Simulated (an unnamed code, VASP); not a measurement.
**Two plane-wave programs on TaF3**

The input INCAR:

```
SYSTEM = TaF3
ALGO = Normal
EDIFF = 1E-6
ENCUT = 600
GGA = PE
GGA_COMPAT = .FALSE.
ISIF = 2
ISMEAR = -1
LASPH = .TRUE.
LCHARG = .TRUE.
LELF = .TRUE.
LREAL = .FALSE.
LVHAR = .TRUE.
LWAVE = .FALSE.
NBANDS = 24
NELM = 120
PREC = Accurate
SIGMA = 0.1
```

The input KPOINTS:

```
k-points
0
G
  3 3 3
  0 0 0
```

POSCAR

```
TaF3
1.0
    3.9012000000      0.0000000000      0.0000000000
    0.0000000000      3.9012000000      0.0000000000
    0.0000000000      0.0000000000      3.9012000000
Ta F
1 3
Direct
   -0.0025733333     -0.0011460316      0.0022590788
    0.5031421371      0.0035814553      0.0047808357
   -0.0206594825      0.4957847067     -0.0284465538
    0.0420237486      0.0115501165      0.5021495073
```

Input for the unnamed code:

```yaml
crystal:
  lattice:
    - [3.9012, 0.0, 0.0]
    - [0.0, 3.9012, 0.0]
    - [0.0, 0.0, 3.9012]
  atoms:
    - { symbol: Ta, position: [-0.002573333289094972, -0.0011460316212202558, 0.002259078751809428] }
    - { symbol: F, position: [0.5031421371220363, 0.003581455325957581, 0.004780835717771434] }
    - { symbol: F, position: [-0.020659482452106935, 0.4957847067239734, -0.02844655378710945] }
    - { symbol: F, position: [0.04202374862368402, 0.011550116539985708, 0.5021495072886266] }
kpoints:
  mp_grid:
    grid: [3, 3, 3]
hamiltonian:
  xc: pbe
scf:
  occupations:
    method: fermi_dirac
output:
  forces: true
```

Alike in both runs: task single point; functional PBE; k mesh 3 × 3 × 3; no spin polarisation.

|  | VASP | unnamed code |
| --- | --- | --- |
| version | VASP 6.6.1 | unnamed code |
| potentials or method | VASP PAW PBE potentials, release 64 (Ta_pv, F) | plane waves, PAW |
| plane-wave cutoff (eV) | 600 | 420 |
| occupations | fermi-dirac, width 0.1 eV | fermi-dirac |
| valence electrons in the cell | 32 | 34 |

```tsv
	VASP	unnamed code	unnamed code less VASP
rms of the force components (eV/Å)	0.387	0.372	-0.0150
```

Atom by atom the forces differ by 0.016 eV/Å (rms over components). VASP's potentials hold 32 valence electrons a cell and the unnamed code's 34, so a difference there can come from the potentials and not from the codes.

The k mesh is coarse, so the values compare programs but aren't converged. Neither program's run includes spin-orbit coupling.
